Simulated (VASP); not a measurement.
## Sn2As3: single point with PBE

Sn2As3:

```
CELL_PARAMETERS angstrom
7.98344 0.00000 0.00000
0.00000 7.98344 0.00000
0.00000 0.00000 3.66976
ATOMIC_POSITIONS crystal
Sn 0.33400 0.83400 0.00000
Sn 0.16600 0.33400 0.00000
Sn 0.66600 0.16600 0.00000
Sn 0.83400 0.66600 0.00000
As 0.00000 0.00000 0.00000
As 0.50000 0.50000 0.00000
As 0.13364 0.63364 0.50000
As 0.36636 0.13364 0.50000
As 0.86636 0.36636 0.50000
As 0.63364 0.86636 0.50000
```

- Program: VASP 6.6.1
- Task: single point
- Functional: PBE
- Potentials or basis: VASP PAW PBE potentials, release 64 (Sn_d, As)
- Cutoff: 520 eV
- k mesh: 2 × 2 × 4
- Occupations: gaussian, width 0.1 eV
- Spin: no spin polarisation
- Dipole correction: no
- Further INCAR settings: ALGO = Normal; EDIFF = 1e-06; NBANDS = 54

```json
{
 "Pressure": "0.1 GPa",
 "Largest force": "0.029 eV/Å",
 "Band gap on the k mesh": "zero (bands 43 and 44 overlap by 2.25 eV)"
}
```

Forces in eV/Å, atoms in the order of the input:
```
Sn   0.021  0.021  0.000
Sn  -0.021  0.021  0.000
Sn  -0.021 -0.021  0.000
Sn   0.021 -0.021  0.000
As   0.000  0.000  0.000
As   0.000  0.000  0.000
As  -0.006 -0.006  0.000
As   0.006 -0.006  0.000
As   0.006  0.006  0.000
As  -0.006  0.006  0.000
```

Stress tensor (GPa, compression positive):
```
0.04 0.00 0.00
0.00 0.04 0.00
0.00 0.00 0.17
```

Levels at points of the mesh, in eV from the Fermi level:
```tsv
k point	band 38	band 39	band 40	band 41	band 42	band 43	band 44	band 45	band 46	band 47
(0.00, 0.00, 0.00)	-1.32	-0.28	-0.28	-0.20	0.21	0.21	0.22	0.98	1.57	1.64
(0.50, 0.00, 0.00)	-1.24	-0.29	-0.29	0.38	0.38	1.10	1.10	1.30	1.30	1.36
(0.50, 0.50, 0.00)	-0.99	-0.27	-0.27	1.11	1.11	1.17	1.17	1.64	1.64	1.73
(0.00, 0.00, 0.50)	-3.32	-1.12	-0.53	-0.53	-0.25	0.07	0.30	0.30	0.70	0.70
(0.50, 0.00, 0.50)	-2.04	-1.90	-1.90	-1.38	-1.38	-1.06	-1.06	-0.03	-0.03	0.22
(0.50, 0.50, 0.50)	-2.88	-2.87	-2.87	-1.47	-1.47	-1.08	-1.08	0.31	0.31	0.68
```

It took 58 s on 1 thread of Intel(R) Xeon(R) 6975P-C (Granite Rapids) (shared host), peak memory 0.33 GiB.

Caveat: the k points lie up to 0.43 Å⁻¹ apart, too coarse for converged energies and pressures of a metal; spin-orbit coupling is left out, which moves the levels of the heavy elements.
